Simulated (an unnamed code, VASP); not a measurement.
# C: VASP beside the unnamed code

```xyz
4
Lattice="2.5237 0.0000 0.0000 -1.2619 2.1856 0.0000 0.0000 0.0000 4.1356" Properties=species:S:1:pos:R:3 pbc="T T T"
C     0.0000    1.4571   -0.0014
C     1.2619    0.7285    2.0664
C     0.0000    1.4571    1.5482
C     1.2619    0.7285    3.6160
```

Change from the starting cell: strained cell.

Alike in both runs: functional PBEsol; k mesh 9 × 9 × 6; occupations gaussian, width 0.02 eV; no spin polarisation.

The unnamed code relaxed the structure, and its values are those at the end. VASP's run is a single point on that final structure, the one shown.

|  | VASP | unnamed code |
| --- | --- | --- |
| version | VASP 6.6.1 | unnamed code |
| potentials or method | VASP PAW PBE potentials, release 64 (C) | scalar-relativistic, plane waves, PAW |
| plane-wave cutoff (eV) | 600 | 420 |
| valence electrons in the cell | 16 | 16 |

The unnamed code gave:

| Quantity | Value |
| --- | --- |
| gap on the k mesh at the Fermi level (eV) | 3.14 |
| least direct gap on the mesh (eV) | 4.71 |
| pressure (GPa) | -5.9 |

Question: Which values does VASP return?

Answer: gap on the k mesh at the Fermi level (eV): 3.13; least direct gap on the mesh (eV): 4.71; pressure (GPa): -5.4.

VASP's potentials were made for PBE, not for PBEsol, and the unnamed code warns of the same on its side. The functional is the same, so the differences come from potentials, cutoffs and numerics. The unnamed code's warnings: stress scf threshold loose.

Cost of the runs:

- unnamed code: 0.68 s of wall time on 8 threads of an Arm Neoverse V1, started by `dft run input.yaml --threads 8 --pin off --max-ram 22528MiB --backend cpu --events-out ev --progress --plain --runs-dir out`.

Each run was timed once on a host shared with other jobs, which can slow it. The unnamed code's time covers its whole relaxation, of 3 steps. The unnamed code was a development build. These times show the scale of the cost.
